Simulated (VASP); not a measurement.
# B (Cmmm) in VASP: further runs

The runs below take B through single point, relaxation of cell and atoms, with PBE.

Everything below comes from runs of VASP 6.6.1. Logs are shortened: lines on timing, memory, paths and dates and some standing lists are left out, and cuts for length are marked.

## 1. The cell of the first run

Symmetry: Cmmm, No. 65, orthorhombic system. Conventional cell: a = 3.394 Å, b = 4.147 Å, c = 5.123 Å, α = 90.00°, β = 90.00°, γ = 90.00°. Within 2.3 Å of B (site symmetry m) lie 5 B at 1.72 to 1.74 Å. Within 2.3 Å of B (site symmetry m2m) lie 5 B at 1.72 to 1.74 Å.

The cell was generated, and may not be a known phase.

## 2. Single point, PBE

INCAR

```
PREC     = Accurate       # precision mode
ENCUT    = 520            # plane-wave cutoff, eV
EDIFF    = 1E-7           # SCF threshold, eV
ISMEAR   = 0              # smearing method
SIGMA    = 0.1            # smearing width, eV
LREAL    = False          # projectors in reciprocal space
LASPH    = True           # aspherical terms in the spheres
NELM     = 100            # most SCF steps
ALGO     = Normal         # electronic algorithm
ISIF     = 2              # what is computed and relaxed
LWAVE    = False          # write WAVECAR
LCHARG   = False          # write CHGCAR
GGA      = PE             # functional
NBANDS   = 18             # bands
```

KPOINTS

```
Automatic mesh
0
Gamma
  6 6 4
```

POSCAR

```
B
1.0
    1.6969470500     -2.0737248500      0.0000000000
    1.6969470500      2.0737248500      0.0000000000
    0.0000000000      0.0000000000      5.1228941700
B
6
Direct
    0.2078974700      0.7921025300      0.6677314300
    0.7921025300      0.2078974700      0.6677314300
    0.7921025300      0.2078974700      0.3322685700
    0.2078974700      0.7921025300      0.3322685700
    0.2921958800      0.7078041200      0.0000000000
    0.7078041200      0.2921958800      0.0000000000
```

Potentials or basis: VASP PAW PBE potentials, release 64 (B).

Run with:

```console
> cat potpaw_PBE.64/B/POTCAR > POTCAR
> mpirun -np 1 vasp_std > vasp.out
```

OUTCAR:

```text
PREC = Accurate
   ENCUT = 520
   EDIFF = 1E-7
   ISMEAR = 0
   LREAL = False
   LASPH = True
   NELM = 100
   ISIF = 2
   GGA = PE

 ion  position               nearest neighbor table
   1  0.208  0.792  0.668-   4 1.72   2 1.72   2 1.73   2 1.73   5 1.74
   2  0.792  0.208  0.668-   3 1.72   1 1.72   1 1.73   1 1.73   6 1.74
   3  0.792  0.208  0.332-   2 1.72   4 1.72   4 1.73   4 1.73   6 1.74
   4  0.208  0.792  0.332-   1 1.72   3 1.72   3 1.73   3 1.73   5 1.74
   5  0.292  0.708  0.000-   6 1.72   6 1.73   6 1.73   1 1.74   4 1.74
   6  0.708  0.292  0.000-   5 1.72   5 1.73   5 1.73   2 1.74   3 1.74

  LATTYP: Found a base centered orthorhombic cell.
 ALAT       =     3.3938941000
 B/A-ratio  =     1.2220327381
 C/A-ratio  =     1.5094443194

  Lattice vectors:

 A1 = (   1.6969470500,  -2.0737248500,   0.0000000000)
 A2 = (   1.6969470500,   2.0737248500,   0.0000000000)
 A3 = (   0.0000000000,   0.0000000000,   5.1228941700)

Analysis of symmetry for initial positions (statically):
=====================================================================
 Subroutine PRICEL returns:
 Original cell was already a primitive cell.

 Routine SETGRP: Setting up the symmetry group for a
 base centered orthorhombic supercell.

 Subroutine GETGRP returns: Found  8 space group operations
 (whereof  8 operations were pure point group operations)
 out of a pool of  8 trial point group operations.

The static configuration has the point symmetry D_2h.

Analysis of symmetry for dynamics (positions and initial velocities):
=====================================================================
 Subroutine PRICEL returns:
 Original cell was already a primitive cell.

 Routine SETGRP: Setting up the symmetry group for a
 base centered orthorhombic supercell.

 Subroutine GETGRP returns: Found  8 space group operations
 (whereof  8 operations were pure point group operations)
 out of a pool of  8 trial point group operations.

The dynamic configuration has the point symmetry D_2h.

 Subroutine INISYM returns: Found  8 space group operations
 (whereof  8 operations are pure point group operations),
 and found     1 'primitive' translations

----------------------------------------------------------------------------------------

                                     Primitive cell

  volume of cell :      36.0549

  direct lattice vectors                    reciprocal lattice vectors
     1.696947050 -2.073724850  0.000000000     0.294646789 -0.241112026  0.000000000
     1.696947050  2.073724850  0.000000000     0.294646789  0.241112026  0.000000000
     0.000000000  0.000000000  5.122894170     0.000000000  0.000000000  0.195202159

  length of vectors
     2.679545492  2.679545492  5.122894170     0.380725281  0.380725281  0.195202159

  position of ions in fractional coordinates (direct lattice)
     0.207897470  0.792102530  0.667731430
     0.792102530  0.207897470  0.667731430
     0.792102530  0.207897470  0.332268570
     0.207897470  0.792102530  0.332268570
     0.292195880  0.707804120  0.000000000
     0.707804120  0.292195880  0.000000000

  ion indices of the primitive-cell ions
   primitive index   ion index
                 1           1
                 2           2
                 3           3
                 4           4
                 5           5
                 6           6

----------------------------------------------------------------------------------------

 KPOINTS: Automatic mesh

Automatic generation of k-mesh.
 Grid dimensions read from file:
 generate k-points for:    6    6    4

 Generating k-lattice:

  Cartesian coordinates                     Fractional coordinates (reciprocal lattice)
     0.049107798 -0.040185338  0.000000000     0.166666667  0.000000000  0.000000000
     0.049107798  0.040185338  0.000000000     0.000000000  0.166666667  0.000000000
     0.000000000  0.000000000  0.048800540     0.000000000  0.000000000  0.250000000

  Length of vectors
     0.063454213  0.063454213  0.048800540

  Shift w.r.t. Gamma in fractional coordinates (k-lattice)
     0.000000000  0.000000000  0.000000000

 Subroutine IBZKPT returns following result:
 ===========================================

 Found     39 irreducible k-points:

 Following reciprocal coordinates:
            Coordinates               Weight
  0.000000  0.000000  0.000000      1.000000
  0.166667 -0.000000  0.000000      4.000000
  0.333333  0.000000  0.000000      4.000000
  0.500000  0.000000  0.000000      2.000000
  0.166667  0.166667  0.000000      2.000000
  0.333333  0.166667  0.000000      4.000000
[... 16 lines left out ...]
  0.333333  0.333333  0.250000      4.000000
  0.500000  0.333333  0.250000      8.000000
 [... further k-points ...]
   k-points           NKPTS =     39   k-points in BZ     NKDIM =     39   number of bands    NBANDS=     18
   number of dos      NEDOS =    301   number of ions     NIONS =      6
   total plane-waves  NPLWV =  16000
   dimension x,y,z NGX =    20 NGY =   20 NGZ =   40
   dimension x,y,z NGXF=    40 NGYF=   40 NGZF=   80
   ions per type =               6
   NGX,Y,Z   is equivalent  to a cutoff of  12.41, 12.41, 12.98 a.u.
   NGXF,Y,Z  is equivalent  to a cutoff of  24.82, 24.82, 25.96 a.u.
 SYSTEM =  unknown system
   PREC   = accura    normal or accurate (medium, high low for compatibility)
   ISTART =      0    job   : 0-new  1-cont  2-samecut
   ICHARG =      2    charge: 1-file 2-atom 10-const
   ISPIN  =      1    spin polarized calculation?
   LNONCOLLINEAR =      F non collinear calculations
   LSORBIT =      F    spin-orbit coupling
   LASPH  =      T    aspherical Exc in radial PAW
   ENCUT  =  520.0 eV  38.22 Ry    6.18 a.u.   4.98  4.98  9.53*2*pi/ulx,y,z
   NELM   =    100;   NELMIN=  2; NELMDL= -5     # of ELM steps
   EDIFF  = 0.1E-06   stopping-criterion for ELM
   LREAL  =      F    real-space projection
   EDIFFG = 0.1E-05   stopping-criterion for IOM
   NSW    =      0    number of steps for IOM
   IBRION =     -1    ionic relax: 0-MD 1-quasi-New 2-CG
   NFREE  =      0    steps in history (QN), initial steepest desc. (CG)
   ISIF   =      2    stress and relaxation
   ISYM   =      2    0-nonsym 1-usesym 2-fastsym
   POTIM  = 0.5000    time-step for ionic-motion
   TEBEG  =    0.0;   TEEND  =   0.0 temperature during run
   PSTRESS=    0.0 pullay stress
   NELECT =      18.0000    total number of electrons
   NUPDOWN=      -1.0000    fix difference up-down
   EMIN   =  10.00;   EMAX   =-10.00  energy-range for DOS
   EFERMI =   0.00;   METHOD = LEGACY
   ISMEAR =     0;   SIGMA  =   0.10  broadening in eV -4-tet -1-fermi 0-gaus
   EFERMI_NEDOS =   21; number of points for ismear=-14 and -15
   IALGO  =     38    algorithm
   IMIX   =      4    mixing-type and parameters
     AMIX     =   0.40;   BMIX     =  1.00
     AMIX_MAG =   1.60;   BMIX_MAG =  1.00
  volume/ion in A,a.u.               =       6.01        40.55
  Fermi-wavevector in a.u.,A,eV,Ry     =   1.298706  2.454198 22.948081  1.686636
  Thomas-Fermi vector in A             =   2.430017
   LORBIT       =      0    0 simple, 1 ext, 2 COOP (PROOUT), +10 PAW based schemes
   GGA     = PE    functional components
   LHFCALC =     F    Hartree Fock is set to
   AEXX    =    0.0000 exact exchange contribution
   IVDW    =     0    specifies the selected vdW correction
   LEPSILON=     F    determine dielectric tensor
   LRPA    =     F    only Hartree local field effects (RPA)
 non-spin polarized calculation
 Gauss-broadening in eV      SIGMA  =   0.10
  energy-cutoff  :      520.00
  volume of cell :       36.05
 maximum number of plane-waves:       994
   NGX =  9   NGY =  9   NGZ = 19

 number of electron      17.9999999 magnetization

 Free energy of the ion-electron system (eV)
  ---------------------------------------------------
  ext. energy  EPLUGINS =         0.00000000
  ---------------------------------------------------
  free energy    TOTEN  =       -32.63302296 eV

  energy without entropy =      -32.62816177  energy(sigma->0) =      -32.63059236

 E-fermi :   8.1217     XC(G=0): -12.7527

 val. band max:        8.0512649066   @ k =   0.0000   0.0000   0.5000
 cond. band min:       8.1322120869   @ k =   0.5000   0.0000   0.0000
 fundamental gap:      0.0809471803
 Fermi energy:         8.1217413253

 k-point     1 :       0.0000    0.0000    0.0000
  band No.  band energies     occupation
      1      -8.8153      2.00000
      2      -4.5303      2.00000
      3      -4.4727      2.00000
      4       3.7219      2.00000
      5       6.9719      2.00000
      6       8.2724      0.03311
[... 10 lines left out ...]
     17      19.3084      0.00000
     18      19.5577      0.00000

 k-point     2 :       0.1667   -0.0000    0.0000
  band No.  band energies     occupation
      1      -8.3420      2.00000
      2      -4.0551      2.00000
      3      -3.9907      2.00000
      4       2.1066      2.00000
      5       6.2061      2.00000
      6       6.3593      2.00000
[... 10 lines left out ...]
     17      20.0089      0.00000
     18      20.9510      0.00000

 k-point     3 :       0.3333    0.0000    0.0000
  band No.  band energies     occupation
      1      -6.9281      2.00000
      2      -2.6828      2.00000
      3      -2.5568      2.00000
      4      -1.3525      2.00000
      5       2.9013      2.00000
      6       2.9214      2.00000
[... 10 lines left out ...]
     17      18.7403      0.00000
     18      20.2135      0.00000

 k-point     4 :       0.5000    0.0000    0.0000
  band No.  band energies     occupation
      1      -4.7729      2.00000
      2      -4.4081      2.00000
      3      -0.7409      2.00000
      4      -0.2384      2.00000
      5      -0.1961      2.00000
      6       0.2771      2.00000
[... 375 lines left out ...]
      4       2.4836      2.00000
      5       4.9369      2.00000
      6       5.7520      2.00000
[... 10 lines left out ...]
     17      18.2790      0.00000
     18      20.4344      0.00000

 k-point    23 :       0.3333    0.3333    0.2500
  band No.  band energies     occupation
      1      -4.1649      2.00000
      2      -1.9662      2.00000
      3      -0.8292      2.00000
      4      -0.2215      2.00000
      5       0.9549      2.00000
      6       2.0010      2.00000
[... 10 lines left out ...]
     17      21.2610      0.00000
     18      22.4093      0.00000

 k-point    24 :       0.5000    0.3333    0.2500
  band No.  band energies     occupation
      1      -3.4732      2.00000
      2      -1.7431      2.00000
      3      -1.3138      2.00000
      4       0.5229      2.00000
      5       1.1518      2.00000
      6       2.2884      2.00000
[... 10 lines left out ...]
     17      21.8066      0.00000
     18      22.4284      0.00000

 [... further k-points ...]

------------------------ aborting loop because EDIFF is reached ----------------------------------------

  FORCE on cell =-STRESS in cart. coord.  units (eV):
  Direction    XX          YY          ZZ          XY          YZ          ZX
  --------------------------------------------------------------------------------------
  -------------------------------------------------------------------------------------
  Total       12.5972662      9.0224835     10.4564059      0.0000000      0.0000000      0.0000000
  in kB      559.7860673    400.9330680    464.6524313      0.0000000      0.0000000      0.0000000
  external PRESSURE =     475.1238555 kB  Pullay stress =       0.0000000 kB

 VOLUME and BASIS-vectors are now :
 -----------------------------------------------------------------------------
  energy-cutoff  :      520.00
  volume of cell :       36.05
      direct lattice vectors                 reciprocal lattice vectors
     1.696947050 -2.073724850  0.000000000     0.294646789 -0.241112026  0.000000000
     1.696947050  2.073724850  0.000000000     0.294646789  0.241112026  0.000000000
     0.000000000  0.000000000  5.122894170     0.000000000  0.000000000  0.195202159

 POSITION                                       TOTAL-FORCE (eV/Angst)
 -----------------------------------------------------------------------------------
      1.69695      1.21148      3.42072         0.000000      0.560045     -0.060460
      1.69695     -1.21148      3.42072         0.000000     -0.560045     -0.060460
      1.69695     -1.21148      1.70218         0.000000     -0.560045      0.060460
      1.69695      1.21148      1.70218         0.000000      0.560045      0.060460
      1.69695      0.86186      0.00000         0.000000     -0.814856     -0.000000
      1.69695     -0.86186      0.00000         0.000000      0.814856     -0.000000
 -----------------------------------------------------------------------------------
    total drift:                               -0.000000     -0.000000     -0.000000

  FREE ENERGIE OF THE ION-ELECTRON SYSTEM (eV)
  ---------------------------------------------------
  free  energy   TOTEN  =       -32.6330229621 eV

  energy  without entropy=      -32.6281617665  energy(sigma->0) =      -32.63059236
```

Wall time 16 s (1 thread of Intel Xeon Platinum 8488C (Sapphire Rapids), shared host); peak memory 0.14 GiB.

What came out:

```
Free energy            : -32.6330 eV
Pressure               : 47.5 GPa
Largest force          : 0.815 eV/Å
Band gap on the k mesh : zero (bands 9 and 10 overlap by 6.37 eV)
```

Forces on the atoms (eV/Å):
```
B    0.000  0.560 -0.060
B    0.000 -0.560 -0.060
B    0.000 -0.560  0.060
B    0.000  0.560  0.060
B    0.000 -0.815  0.000
B    0.000  0.815  0.000
```

Caveat: the k points lie up to 0.40 Å⁻¹ apart, too coarse for converged energies and pressures of a metal.

## 3. Single point, PBE

This run uses another cell than the first one, of 7.17 Å³/atom.

INCAR

```
ALGO = Normal
EDIFF = 1E-6
ENCUT = 520
GGA = PE
ISIF = 2
ISMEAR = 0
LASPH = T
LCHARG = F
LREAL = F
LWAVE = F
NBANDS = 18
NELM = 60
PREC = Accurate
SIGMA = 0.1
```

KPOINTS

```
k-points
0
Gamma
  6 6 4
```

POSCAR

```
B
1.0
    1.4374050645     -2.7370706962      0.0000000000
    1.4374050645      2.7370706962      0.0000000000
    0.0000000000      0.0000000000      5.4663348331
B
6
Direct
    0.1554148250      0.8445851750      0.7049097508
    0.8445851750      0.1554148250      0.7049097508
    0.8445851750      0.1554148250      0.2950902492
    0.1554148250      0.8445851750      0.2950902492
    0.3467397086      0.6532602914      0.0000000000
    0.6532602914      0.3467397086      0.0000000000
```

Potentials or basis: VASP PAW PBE potentials, release 64 (B).

Run with:

```console
> cat potpaw_PBE.64/B/POTCAR > POTCAR
> mpirun -np 1 vasp_std > vasp.out
```

Run time: 20 s. Hardware: 1 thread of Intel Xeon Platinum 8488C (Sapphire Rapids), shared host; peak memory 0.16 GiB.

It converged, with:

```yaml
Free_energy: -36.4671 eV
Pressure: 0.0 GPa
Largest_force: 0.010 eV/Å
Band_gap_on_the_k_mesh: zero (bands 9 and 10 overlap by 3.23 eV)
```

Forces in eV/Å, atoms in the order of the input:
```
B    0.000 -0.002 -0.003
B    0.000  0.002 -0.003
B    0.000  0.002  0.003
B    0.000 -0.002  0.003
B    0.000 -0.010  0.000
B    0.000  0.010  0.000
```

Stress tensor (GPa, compression positive):
```
-0.12  0.00  0.00
 0.00  0.05  0.00
 0.00  0.00 -0.08
```

Levels at points of the mesh, in eV from the Fermi level:
| k point | band 7 | band 8 | band 9 | band 10 | band 11 | band 12 |
| --- | --- | --- | --- | --- | --- | --- |
| (0.00, 0.00, 0.00) | -0.01 | 0.32 | 1.70 | 2.80 | 3.09 | 3.92 |
| (0.50, 0.00, 0.00) | -4.52 | -3.87 | -2.56 | 3.66 | 3.80 | 4.29 |
| (0.50, 0.50, 0.00) | -4.39 | -0.59 | 1.60 | 2.06 | 2.18 | 3.80 |
| (0.00, 0.00, 0.50) | -1.27 | 0.67 | 0.93 | 3.12 | 4.24 | 4.29 |
| (0.50, 0.00, 0.50) | -3.17 | -1.93 | -1.60 | -1.52 | -1.05 | 4.03 |
| (0.50, 0.50, 0.50) | -2.44 | -2.26 | -1.73 | -0.24 | 2.59 | 2.95 |

Caveat: the k points lie up to 0.41 Å⁻¹ apart, too coarse for converged energies and pressures of a metal.

## 4. Relaxation of cell and atoms, PBE

INCAR

```
SYSTEM = B
ALGO = Normal
EDIFF = 1E-6
EDIFFG = -0.04
ENCUT = 600
GGA = PE
IBRION = 2
ISIF = 3
ISMEAR = 0
LASPH = .True.
LCHARG = .False.
LREAL = .False.
LWAVE = .False.
NELM = 60
NSW = 90
PREC = Accurate
SIGMA = 0.1
```

KPOINTS

```
k-points
0
Gamma
  6 6 4
  0 0 0
```

POSCAR

```
B
1.0
    1.6969470500     -2.0737248500      0.0000000000
    1.6969470500      2.0737248500      0.0000000000
    0.0000000000      0.0000000000      5.1228941700
B
6
Direct
    0.2078974700      0.7921025300      0.6677314300
    0.7921025300      0.2078974700      0.6677314300
    0.7921025300      0.2078974700      0.3322685700
    0.2078974700      0.7921025300      0.3322685700
    0.2921958800      0.7078041200      0.0000000000
    0.7078041200      0.2921958800      0.0000000000
```

Run with:

```console
> cat potpaw_PBE.64/B/POTCAR > POTCAR
> mpirun -np 1 vasp_std > vasp.out
```

Run time: 5.6 min. Hardware: 1 thread of Intel Xeon Platinum 8488C (Sapphire Rapids), shared host; peak memory 0.16 GiB.

Results (log left out):

| Quantity | Value |
| --- | --- |
| Free energy | -36.4629 eV |
| Relaxed volume | 7.15 Å³/atom |
| Relaxed cell | a = 3.091 Å, b = 3.091 Å, c = 5.455 Å, α = 90.00°, β = 90.00°, γ = 124.58° |
| Space group after relaxing (to 0.1 Å) | Cmmm (No. 65) |
| Energy gained by relaxing | 637.4 meV/atom |
| Ionic steps | 45 |
| Pressure after relaxing | 0.1 GPa |
| Largest force after relaxing | 0.010 eV/Å |
| Band gap on the k mesh | zero (bands 9 and 10 overlap by 3.22 eV) |

Forces on the atoms (eV/Å):
```
B    0.000 -0.002  0.009
B    0.000  0.002  0.009
B    0.000  0.002 -0.009
B    0.000 -0.002 -0.009
B    0.000 -0.009  0.000
B    0.000  0.009  0.000
```

Stress tensor (GPa, compression positive):
```
-0.08  0.00  0.00
 0.00  0.08  0.00
 0.00  0.00  0.38
```

Step by step:
| step | energy change (eV) | largest force (eV/Å) | pressure (GPa) | volume (Å³) |
| --- | --- | --- | --- | --- |
| 1 | 0.0000 | 0.8159 | 47.47 | 36.05 |
| 3 | -0.9263 | 0.4206 | -0.29 | 42.76 |
| 5 | -1.5255 | 1.3751 | -2.88 | 44.16 |
| 7 | -2.4276 | 2.8916 | -8.56 | 45.68 |
| 9 | -2.4702 | 2.7901 | -11.92 | 46.06 |
| 11 | -2.5371 | 2.7213 | -10.98 | 45.85 |
| 13 | -2.9183 | 1.6514 | -11.45 | 45.08 |
| 15 | -3.1778 | 1.9977 | 1.66 | 42.06 |
| 17 | -3.3078 | 0.5905 | -3.38 | 42.78 |
| 19 | -3.3628 | 1.0523 | 3.20 | 41.62 |
| 21 | -3.4229 | 1.4071 | 6.25 | 41.00 |
| 23 | -3.2742 | 3.3354 | 28.23 | 38.27 |
| 25 | -3.6193 | 1.8053 | 13.99 | 39.78 |
| 27 | -3.6613 | 0.9960 | 13.74 | 39.85 |
| 29 | -3.7682 | 0.0498 | 4.85 | 41.21 |
| 31 | -3.7862 | 0.1288 | 1.50 | 41.88 |
| 33 | -3.7999 | 0.2990 | 0.15 | 42.44 |
| 35 | -3.8058 | 0.1643 | -0.31 | 42.67 |
| 37 | -3.8148 | 0.1815 | 0.63 | 42.83 |
| 39 | -3.8180 | 0.1484 | 0.22 | 42.89 |
| 41 | -3.8221 | 0.0916 | -0.25 | 42.99 |
| 43 | -3.8243 | 0.0429 | 0.00 | 42.93 |
| 45 | -3.8245 | 0.0095 | 0.12 | 42.92 |

Final structure:
```
B
1.0
     1.43747   -2.73655    0.00000
     1.43747    2.73655    0.00000
     0.00000    0.00000    5.45538
B
6
Direct
  0.15540 0.84460 0.70431
  0.84460 0.15540 0.70431
  0.84460 0.15540 0.29569
  0.15540 0.84460 0.29569
  0.34676 0.65324 0.00000
  0.65324 0.34676 0.00000
```

Levels at points of the mesh, in eV from the Fermi level:
| k point | band 7 | band 8 | band 9 | band 10 | band 11 | band 12 |
| --- | --- | --- | --- | --- | --- | --- |
| (0.00, 0.00, 0.00) | -0.03 | 0.34 | 1.70 | 2.79 | 3.09 | 3.89 |
| (0.50, 0.00, 0.00) | -4.53 | -3.89 | -2.56 | 3.71 | 3.82 | 4.24 |
| (0.50, 0.50, 0.00) | -4.41 | -0.59 | 1.57 | 2.11 | 2.16 | 3.80 |
| (0.00, 0.00, 0.50) | -1.30 | 0.64 | 0.93 | 3.12 | 4.23 | 4.27 |
| (0.50, 0.00, 0.50) | -3.18 | -1.96 | -1.59 | -1.52 | -1.09 | 4.00 |
| (0.50, 0.50, 0.50) | -2.42 | -2.25 | -1.76 | -0.27 | 2.58 | 2.94 |

Caveat: the k points lie up to 0.41 Å⁻¹ apart in the final cell, too coarse for converged energies and pressures of a metal; the volume moved by over 15 % at a fixed basis, so the end points are rough.

(Continued in part 2 of 2.)

The gap in the log of VASP goes by the Fermi energy; the results here count the filled bands.